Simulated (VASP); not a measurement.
Set up this calculation in VASP 6.6.1, as the native input.

```
Task                   : single point
Functional             : r2SCAN
Potentials or basis    : VASP PAW PBE potentials, release 64 (C)
Cutoff                 : 520 eV
k mesh                 : 6 × 6 × 10
Occupations            : gaussian, width 0.05 eV
Spin                   : no spin polarisation
Dipole correction      : no
Further INCAR settings : ALGO = Normal; EDIFF = 1e-07; NBANDS = 26
```

Crystal: C.

```
C
1.0
     1.96155   -4.36946    0.00000
     1.96155    4.36946    0.00000
     0.00000    0.00000    2.50471
C
8
Direct
  0.64817 0.98134 0.00000
  0.35183 0.01866 0.00000
  0.01866 0.35183 0.00000
  0.98134 0.64817 0.00000
  0.40474 0.22633 0.50000
  0.59526 0.77367 0.50000
  0.77367 0.59526 0.50000
  0.22633 0.40474 0.50000
```

This cell differs from its parent crystal: strain -0.0750 x Voigt [1, 0, 0, 0, 0, 0].

One way to write it, as run:

POSCAR

```
C
1.0
    1.9615536548     -4.3694582406      0.0000000000
    1.9615536548      4.3694582406      0.0000000000
    0.0000000000      0.0000000000      2.5047085935
C
8
Direct
    0.6481731446      0.9813388589      0.0000000000
    0.3518268554      0.0186611411      0.0000000000
    0.0186611411      0.3518268554      0.0000000000
    0.9813388589      0.6481731446      0.0000000000
    0.4047354045      0.2263276525      0.5000000000
    0.5952645955      0.7736723475      0.5000000000
    0.7736723475      0.5952645955      0.5000000000
    0.2263276525      0.4047354045      0.5000000000
```

INCAR.step1

```
ALGO = Normal
EDIFF = 1E-4
ENCUT = 520
GGA = PE
ISMEAR = 0
LASPH = T
LCHARG = F
LREAL = F
LWAVE = T
NBANDS = 26
NELM = 100
PREC = Accurate
SIGMA = 0.05
```

INCAR.step2

```
ALGO = Normal
EDIFF = 1E-7
ENCUT = 520
ISIF = 2
ISMEAR = 0
ISTART = 1
LASPH = T
LCHARG = F
LMIXTAU = T
LREAL = F
LWAVE = F
METAGGA = R2SCAN
NBANDS = 26
NELM = 100
PREC = Accurate
SIGMA = 0.05
```

KPOINTS

```
k-points
0
Gamma
  6 6 10
```

Potentials or basis: VASP PAW PBE potentials, release 64 (C).

The run is started by

```sh
$ cat potpaw_PBE.64/C/POTCAR > POTCAR
$ cp INCAR.step1 INCAR
$ mpirun -np 1 vasp_std > vasp.out
$ cp INCAR.step2 INCAR
$ mpirun -np 1 vasp_std > vasp.out
```

Results of the run:

- Pressure: 44.0 GPa
- Largest force: 1.678 eV/Å
- Band gap on the k mesh: 2.92 eV (least direct gap 4.16 eV)

Caveat: the cell differs from its parent crystal (strain -0.0750 x Voigt [1, 0, 0, 0, 0, 0]); the stress differs along the axes, from 3 to 123 GPa; the PAW data sets were made with another functional, which shifts forces and pressure a little.

It took 2.7 min on 1 thread of Intel(R) Xeon(R) Platinum 8488C (Sapphire Rapids), with other jobs on the host, peak memory 0.19 GiB.
